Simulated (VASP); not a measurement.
# AlSi12N16 (a cell with a defect) in VASP: notebook

Runs on AlSi12N16 (a cell with a defect). Level: PBE. Tasks: single point.

Program: VASP 6.6.1. These are calculated values, not measurements. Logs are shortened: lines on timing, memory, paths and dates and some standing lists are left out, and cuts for length are marked.

### Step 1. The cell of the first run

The cell holds a defect, 29 atoms: a = 7.663 Å, b = 7.663 Å, c = 5.852 Å, α = 90.00°, β = 90.00°, γ = 120.00°.

### Step 2. Single point, PBE, collinear spin

The input, INCAR:

```
ALGO = Normal
EDIFF = 1E-6
ENCUT = 520
GGA = PE
GGA_COMPAT = False
ISIF = 2
ISMEAR = -1
ISPIN = 2
LASPH = True
LCHARG = True
LELF = True
LORBIT = 11
LREAL = False
LVHAR = True
LWAVE = False
MAGMOM = 0.02 0 0.02 0 0 0 0.02 0.02 0.05 0 0 0 0 0 0.03 0.01 0.01 0 0 0 0 0 0.03 0 0 0 0.02 0 0.03
NBANDS = 90
NELM = 200
NUPDOWN = 1.0
PREC = Accurate
SIGMA = 0.01
```

The input, KPOINTS:

```
k-points
0
Gamma
  1 1 1
```

The input, POSCAR:

```
AlSi12N16
1.0
    7.6633883341      0.0000000029      0.0000000000
   -3.8316941696      6.6366889750      0.0000000000
    0.0000000000      0.0000000000      5.8522780000
Si N Al
12 16 1
Direct
    0.2255786773      0.8177464327      0.3836400722
    0.4069739777      0.2280106925      0.1206512847
    0.8097646475      0.5784134682      0.1205865804
    0.1752260480      0.4030170187      0.3707096556
    0.5880216431      0.7659214430      0.3738357974
    0.7752575308      0.1705954477      0.1206326416
    0.2256653377      0.8178590879      0.8577983713
    0.4175904153      0.2408146150      0.6206304462
    0.8430178273      0.6105578686      0.6206091793
    0.1752691638      0.4030601751      0.8706314438
    0.5880393264      0.7659558181      0.8674708755
    0.7707713558      0.1737541906      0.6206544381
    0.3290362574      0.6630614568      0.3776182419
    0.6641077100      0.3229814733      0.1206286684
    0.9615154170      0.7008381506      0.3521910440
    0.2872504492      0.9608528313      0.1206854686
    0.6511623767      0.6893566216      0.1206478482
    0.3387949217      0.3034172825      0.3682348330
    0.0325647187      0.3603552284      0.1206619078
    0.6961520008      0.0304172132      0.3704570171
    0.3290608194      0.6631064010      0.8636488851
    0.6823025543      0.3452759547      0.6205531395
    0.9615580254      0.7004557652      0.8889368556
    0.3023035755      0.9759284857      0.6206611629
    0.6729074739      0.7069294295      0.6206721759
    0.3388770805      0.3034894614      0.8730430164
    0.0350749874      0.3107428742      0.6206993654
    0.6960425109      0.0304493274      0.8708349637
   -0.0013139068     -0.0455180348      0.1209170609
```

Potentials or basis: VASP PAW PBE potentials, release 64 (Si, N, Al).

Run with:

```
cat potpaw_PBE.64/Si/POTCAR potpaw_PBE.64/N/POTCAR potpaw_PBE.64/Al/POTCAR > POTCAR
mpirun -np 1 vasp_gam > vasp.out
```

OUTCAR:

```text
EDIFF = 1E-6
   ENCUT = 520
   GGA = PE
   ISIF = 2
   ISMEAR = -1
   ISPIN = 2
   LASPH = True
   LORBIT = 11
   LREAL = False
   NELM = 200
   NUPDOWN = 1.0
   PREC = Accurate

 ion  position               nearest neighbor table
   1  0.226  0.818  0.384-  13 1.72  24 1.74  15 1.77  16 1.81   7 2.77  29 2.88   9 2.90   5 3.00
                             4 3.00   7 3.08   2 3.13   8 3.14
   2  0.407  0.228  0.121-  14 1.73  18 1.73  26 1.73  16 1.78  29 2.76   3 2.91   8 2.93   8 2.93
                             6 3.07  10 3.08   4 3.08   7 3.13   1 3.13
   3  0.810  0.578  0.121-  14 1.70  23 1.73  15 1.73  17 1.80  29 2.50   2 2.91   9 2.94   9 2.94
                             6 3.00  11 3.10   5 3.10
   4  0.175  0.403  0.371-  13 1.74  27 1.74  19 1.76  18 1.76  10 2.93  10 2.93   5 2.99   1 3.00
                             6 3.04  12 3.06   8 3.07   2 3.08
   5  0.588  0.766  0.374-  13 1.73  25 1.73  17 1.75  20 1.77  11 2.89  11 2.96   4 2.99   1 3.00
                             6 3.07  12 3.07   3 3.10  29 3.10   9 3.11
   6  0.775  0.171  0.121-  28 1.73  20 1.73  14 1.76  19 1.77  29 2.92  12 2.93  12 2.93   3 3.00
                             4 3.04  10 3.04   2 3.07  11 3.07   5 3.07
   7  0.226  0.818  0.858-  21 1.72  24 1.74  23 1.77  16 1.81   1 2.77  29 2.88   9 2.90  11 3.00
                            10 3.01   1 3.08   2 3.13   8 3.14
   8  0.418  0.241  0.621-  18 1.75  26 1.75  24 1.76  22 1.77   2 2.93   2 2.93  12 3.00   9 3.07
                             4 3.07  10 3.07   7 3.14   1 3.14
   9  0.843  0.611  0.621-  23 1.77  15 1.77  22 1.77  25 1.79   1 2.90   7 2.90   3 2.94   3 2.94
[... 11 lines left out ...]
  17  0.651  0.689  0.121-   5 1.75  11 1.75   3 1.80  29 2.41
  18  0.339  0.303  0.368-   2 1.73   8 1.75   4 1.76
  19  0.033  0.360  0.121-   4 1.76  10 1.76   6 1.77
  20  0.696  0.030  0.370-   6 1.73  12 1.75   5 1.77
  21  0.329  0.663  0.864-   7 1.72  11 1.73  10 1.74
  22  0.682  0.345  0.621-  12 1.75   8 1.77   9 1.77
  23  0.962  0.700  0.889-   3 1.73   7 1.77   9 1.77  29 2.27
  24  0.302  0.976  0.621-   1 1.74   7 1.74   8 1.76
  25  0.673  0.707  0.621-  11 1.73   5 1.73   9 1.79
  26  0.339  0.303  0.873-   2 1.73   8 1.75  10 1.76
  27  0.035  0.311  0.621-  10 1.74   4 1.74  12 1.75
  28  0.696  0.030  0.871-   6 1.73  12 1.75  11 1.77
  29  0.999  0.954  0.121-  16 2.19  15 2.27  23 2.27  17 2.41   3 2.50   2 2.76   1 2.88   7 2.88
                             6 2.92   5 3.10  11 3.11

  LATTYP: Found a hexagonal cell.
 ALAT       =     7.6633883341
 C/A-ratio  =     0.7636671593

  Lattice vectors:

 A1 = (   7.6633883341,   0.0000000029,   0.0000000000)
 A2 = (  -3.8316941696,   6.6366889750,   0.0000000000)
 A3 = (   0.0000000000,   0.0000000000,   5.8522780000)

Analysis of symmetry for initial positions (statically):
=====================================================================
 Subroutine PRICEL returns:
 Original cell was already a primitive cell.

[... 214 lines left out ...]

 val. band max:        9.7049566225   @ k =   0.0000   0.0000   0.0000
 cond. band min:      10.7721674877   @ k =   0.0000   0.0000   0.0000
 fundamental gap:      1.0672108653
 Fermi energy:         9.9997160385

 spin component 1

 k-point     1 :       0.0000    0.0000    0.0000
  band No.  band energies     occupation
      1     -11.0093      1.00000
      2      -9.7403      1.00000
      3      -9.5159      1.00000
      4      -8.8739      1.00000
      5      -8.7643      1.00000
      6      -8.7240      1.00000
[... 69 lines left out ...]
     76      12.3354      0.00000
     77      13.3422      0.00000
 Fermi energy:         8.8190948887

 spin component 2

 k-point     1 :       0.0000    0.0000    0.0000
  band No.  band energies     occupation
      1     -10.9660      1.00000
      2      -9.6791      1.00000
      3      -9.5007      1.00000
      4      -8.8594      1.00000
      5      -8.7381      1.00000
      6      -8.6988      1.00000
[... 69 lines left out ...]
     76      12.4001      0.00000
     77      13.5510      0.00000
 [bands above 77 left out]

------------------------ aborting loop because EDIFF is reached ----------------------------------------

  FORCE on cell =-STRESS in cart. coord.  units (eV):
  Direction    XX          YY          ZZ          XY          YZ          ZX
  --------------------------------------------------------------------------------------
  -------------------------------------------------------------------------------------
  Total       -0.2764572     -1.1123219     27.5075447      1.0585727      0.0101793      0.0061838
  in kB       -1.4881314     -5.9874763    148.0693474      5.6981519      0.0547937      0.0332863
  external PRESSURE =      46.8645799 kB  Pullay stress =       0.0000000 kB

 VOLUME and BASIS-vectors are now :
 -----------------------------------------------------------------------------
  energy-cutoff  :      520.00
  volume of cell :      297.64
      direct lattice vectors                 reciprocal lattice vectors
     7.663388334  0.000000003  0.000000000     0.130490581  0.075338772  0.000000000
    -3.831694170  6.636688975  0.000000000    -0.000000000  0.150677545  0.000000000
     0.000000000  0.000000000  5.852278000     0.000000000  0.000000000  0.170873632

 POSITION                                       TOTAL-FORCE (eV/Angst)
 -----------------------------------------------------------------------------------
     -1.40466      5.42713      2.24517        -0.006561      0.006419     -0.005937
      2.24513      1.51324      0.70608        -0.014275      0.007553     -0.003419
      3.98924      3.83875      0.70571        -0.007339      0.031331     -0.000440
     -0.20141      2.67470      2.16950         0.004008     -0.002288      0.003579
      1.57146      5.08318      2.18779         0.009477      0.001998     -0.007793
      5.28743      1.13219      0.70598        -0.001622     -0.007271      0.002282
[... 21 lines left out ...]
      5.21737      0.20208      5.09637         0.003015     -0.002104     -0.000260
      3.99604      6.33460      0.70764        -0.007086     -0.011720     -0.001246
 -----------------------------------------------------------------------------------
    total drift:                               -0.000322      0.000067     -0.000477

  FREE ENERGIE OF THE ION-ELECTRON SYSTEM (eV)
  ---------------------------------------------------
  free  energy   TOTEN  =      -223.5391478294 eV

  energy  without entropy=     -223.5391478294  energy(sigma->0) =     -223.53914783

 total charge

# of ion       s       p       d       tot
------------------------------------------
    1        0.657   0.946   0.000   1.603
    2        0.665   0.969   0.000   1.635
    3        0.682   0.990   0.000   1.672
    4        0.660   0.952   0.000   1.612
    5        0.662   0.964   0.000   1.626
    6        0.656   0.958   0.000   1.614
[... 21 lines left out ...]
   28        1.211   2.727   0.000   3.938
   29        0.568   0.253   0.000   0.821
--------------------------------------------------
tot         27.976  55.273   0.000  83.249

 magnetization (x)

# of ion       s       p       d       tot
------------------------------------------
    1        0.003   0.026   0.000   0.029
    2        0.000   0.001   0.000   0.001
    3        0.012   0.025   0.000   0.037
    4        0.000   0.001   0.000   0.001
    5        0.000   0.004   0.000   0.004
    6        0.000   0.001   0.000   0.001
[... 21 lines left out ...]
   28        0.000  -0.000   0.000   0.000
   29        0.003   0.025   0.000   0.028
--------------------------------------------------
tot          0.131   0.188   0.000   0.319
```

OSZICAR:

```text
N       E                     dE             d eps       ncg     rms          rms(c)
DAV:   1     0.109737958143E+04    0.10974E+04   -0.71679E+04   360   0.141E+03
DAV:   2    -0.127411183581E+03   -0.12248E+04   -0.11399E+04   528   0.330E+02
DAV:   3    -0.253378203037E+03   -0.12597E+03   -0.12434E+03   440   0.110E+02
DAV:   4    -0.256480601267E+03   -0.31024E+01   -0.30904E+01   456   0.185E+01
DAV:   5    -0.256546116770E+03   -0.65516E-01   -0.65391E-01   440   0.266E+00    0.411E+01
DAV:   6    -0.223649413882E+03    0.32897E+02   -0.12310E+02   416   0.315E+01    0.183E+01
DAV:   7    -0.223622254220E+03    0.27160E-01   -0.67967E+00   432   0.761E+00    0.883E+00
DAV:   8    -0.223534688379E+03    0.87566E-01   -0.40388E-01   440   0.223E+00    0.328E+00
DAV:   9    -0.223534448511E+03    0.23987E-03   -0.72738E-02   424   0.103E+00    0.119E+00
DAV:  10    -0.223536934399E+03   -0.24859E-02   -0.85436E-03   456   0.306E-01    0.425E-01
DAV:  11    -0.223538496493E+03   -0.15621E-02   -0.17186E-03   448   0.151E-01    0.189E-01
DAV:  12    -0.223539067325E+03   -0.57083E-03   -0.59598E-04   440   0.101E-01    0.585E-02
DAV:  13    -0.223539127476E+03   -0.60151E-04   -0.13285E-04   472   0.416E-02    0.259E-02
DAV:  14    -0.223539140559E+03   -0.13083E-04   -0.16586E-05   464   0.164E-02    0.108E-02
DAV:  15    -0.223539146059E+03   -0.54998E-05   -0.77037E-06   424   0.953E-03    0.549E-03
DAV:  16    -0.223539147426E+03   -0.13670E-05   -0.12101E-06   288   0.444E-03    0.263E-03
DAV:  17    -0.223539147829E+03   -0.40335E-06   -0.73256E-07   280   0.297E-03
   1 F= -.22353915E+03 E0= -.22353915E+03  d E =-.593163E-11  mag=     1.0000
```

stdout:

```text
POSCAR found type information on POSCAR SiN Al
 POSCAR found :  3 types and      29 ions
 scaLAPACK will be used
 -----------------------------------------------------------------------------
|                                                                             |
|                                                                             |
|     You have a (more or less) 'large supercell' and for larger cells it     |
|     might be more efficient to use real-space projection operators.         |
|     Therefore, try LREAL= Auto in the INCAR file.                           |
|     Mind: For very accurate calculation, you might also keep the            |
|     reciprocal projection scheme (i.e. LREAL=.FALSE.).                      |
|                                                                             |
 -----------------------------------------------------------------------------

 LDA part: xc-table for (Slater+PW92), standard interpolation
 POSCAR, INCAR and KPOINTS ok, starting setup
 FFT: planning ... GRIDC
 FFT: planning ... GRID_SOFT
 FFT: planning ... GRID
 WAVECAR not read
 entering main loop
```

It took 2.4 min on 1 thread of Intel Xeon Platinum 8259CL at 2.50GHz (Skylake/Cascade Lake), shared host; peak memory 0.53 GiB.

Results:

- Free energy: -223.5391 eV
- Pressure: 4.7 GPa
- Largest force: 0.032 eV/Å
- Net moment: 1.00 μB per cell
- Site moments: Si +0.03, +0.00, +0.04, +0.08 (each value once); N -0.00, +0.03, +0.01, +0.00 (each value once); Al +0.03 μB
- Valence electrons inside the program's atomic spheres: Si 1.60, 1.64, 1.67, 1.61, 1.63, 1.59 (each value once); N 3.97, 3.98, 3.94, 3.91, 3.93, 3.92 (each value once); Al 0.82

Forces in eV/Å, atoms in the order of the input:
```
Si  -0.007  0.006 -0.006
Si  -0.014  0.008 -0.003
Si  -0.007  0.031  0.000
Si   0.004 -0.002  0.004
Si   0.009  0.002 -0.008
Si  -0.002 -0.007  0.002
Si  -0.008 -0.001  0.001
Si  -0.011  0.001  0.002
Si  -0.003  0.007 -0.002
Si   0.005 -0.002 -0.003
Si   0.009  0.003  0.009
Si   0.006 -0.008 -0.002
N   -0.004  0.002  0.002
N    0.002  0.005  0.002
N    0.012 -0.008 -0.009
N    0.004 -0.004  0.001
N   -0.004  0.003 -0.001
N    0.001 -0.005 -0.001
N    0.012 -0.011  0.001
N    0.000  0.002  0.000
N   -0.004  0.002  0.000
N   -0.001 -0.002  0.000
N    0.008  0.001  0.014
N   -0.001 -0.008  0.002
N    0.002 -0.002 -0.001
N    0.000 -0.006  0.004
N   -0.005  0.008 -0.004
N    0.003 -0.002  0.000
Al  -0.007 -0.012 -0.001
```

Stress tensor (GPa, compression positive):
```
-0.15  0.57  0.00
 0.57 -0.60  0.01
 0.00  0.01 14.81
```

Caveat: the k points lie up to 1.07 Å⁻¹ apart; the total moment is fixed, so each spin has its own Fermi level.

### Step 3. Single point, PBE, collinear spin

The input, INCAR:

```
SYSTEM = AlSi12N16
PREC = Accurate
ENCUT = 520
EDIFF = 1E-6
ISMEAR = -1
SIGMA = 0.01
LREAL = .False.
LASPH = .True.
NELM = 200
ALGO = Normal
ISIF = 2
LWAVE = .False.
LCHARG = .True.
ISPIN = 2
MAGMOM = 0 0.05 0 0.02 0 0.02 0 0.02 0 0.02 0 0 0 0 0 0 0.02 0.03 0 0 0 0 0 0.01 0 0.03 0.01 0 0.03
LORBIT = 11
NUPDOWN = 1.0
GGA = PE
LELF = .True.
LVHAR = .True.
NBANDS = 90
GGA_COMPAT = .False.
```

The input, KPOINTS:

```
Automatic mesh
0
Gamma
  1 1 1
  0 0 0
```

The input, POSCAR:

```
AlSi12N16
1.0
    7.6633883300      0.0000000000      0.0000000000
   -3.8316941700      6.6366889800      0.0000000000
    0.0000000000      0.0000000000      5.8522780000
Si N Al
12 16 1
Direct
    0.2333975939      0.8229955916      0.3760631771
    0.3887200287      0.2333630093      0.1291564797
    0.8256228824      0.5978936337      0.1292736206
    0.1815596042      0.4086893440      0.3664316358
    0.5962943634      0.7730848864      0.3792006177
    0.7585263852      0.1776753633      0.1292776215
    0.2334778121      0.8229684777      0.8824410729
    0.4211102534      0.2322717550      0.6290632150
    0.8288199359      0.6055942089      0.6292786369
    0.1816827352      0.4088164433      0.8923053556
    0.5964310889      0.7731659456      0.8792673711
    0.7714698248      0.1798498609      0.6292508562
    0.3362719255      0.6668412644      0.3722695503
    0.6540400632      0.3379017988      0.1291910890
    0.9689276981      0.6666295161      0.3794597761
    0.2924152677      0.9668729771      0.1292343680
    0.6886136169      0.7252124411      0.1292465282
    0.2988292742      0.2618682215      0.3975927626
    0.0234433405      0.3272566501      0.1292888847
    0.6959565604      0.0362680245      0.3816646727
    0.3363989987      0.6668953328      0.8862144874
    0.6764879837      0.3420324775      0.6291898710
    0.9689746881      0.6664714159      0.8790974233
    0.3099782388      0.9626910662      0.6292600388
    0.6389685427      0.6730415339      0.6292460965
    0.2984019893      0.2614114280      0.8605683126
    0.0385834483      0.3274018819      0.6293398454
    0.6958492139      0.0362992134      0.8768679940
    0.0450473229      0.0451766170     -0.3699135607
```

Potentials or basis: VASP PAW PBE potentials, release 64 (Si, N, Al).

Run with:

```
cat potpaw_PBE.64/Si/POTCAR potpaw_PBE.64/N/POTCAR potpaw_PBE.64/Al/POTCAR > POTCAR
mpirun -np 1 vasp_gam > vasp.out
```

Run time: 2.2 min. Hardware: 1 thread of Intel Xeon Platinum 8259CL at 2.50GHz (Skylake/Cascade Lake), shared host; peak memory 0.54 GiB.

The run converged. Its results:

| Item | Value |
| --- | --- |
| Free energy | -223.5391 eV |
| Pressure | 4.7 GPa |
| Largest force | 0.040 eV/Å |
| Net moment | 1.00 μB per cell |
| Site moments | Si +0.00, +0.08, +0.03, +0.04 (each value once); N -0.00, +0.00, +0.01, +0.03 (each value once); Al +0.03 μB |
| Valence electrons inside the program's atomic spheres | Si 1.63, 1.59, 1.61, 1.60, 1.67, 1.64 (each value once); N 3.97, 3.91, 3.94, 3.93, 3.98, 3.92 (each value once); Al 0.82 |

Forces in eV/Å, atoms in the order of the input:
```
Si  -0.003  0.005  0.007
Si  -0.003 -0.009 -0.005
Si   0.000  0.009 -0.001
Si   0.000 -0.012  0.004
Si   0.005  0.005 -0.003
Si   0.007 -0.009 -0.002
Si  -0.006  0.007 -0.007
Si  -0.032 -0.023  0.007
Si   0.005  0.001  0.000
Si   0.001 -0.019 -0.012
Si   0.001  0.004  0.005
Si  -0.003 -0.013  0.001
N   -0.007 -0.001 -0.003
N    0.000  0.003 -0.001
N    0.000  0.001 -0.002
N    0.001  0.002  0.002
N    0.000 -0.008 -0.001
N   -0.004  0.008  0.008
N    0.008  0.005  0.004
N    0.004  0.004  0.003
N   -0.005  0.000  0.004
N   -0.003  0.001  0.001
N    0.000  0.003  0.000
N    0.000 -0.004 -0.003
N    0.008  0.017  0.000
N    0.002  0.018  0.000
N    0.002  0.003  0.000
N    0.007  0.004 -0.004
Al   0.014  0.000 -0.003
```

Stress tensor (GPa, compression positive):
```
 0.00 -0.47  0.00
-0.47 -0.76  0.00
 0.00  0.00 14.80
```

Caveat: the k points lie up to 1.07 Å⁻¹ apart; the total moment is fixed, so each spin has its own Fermi level.
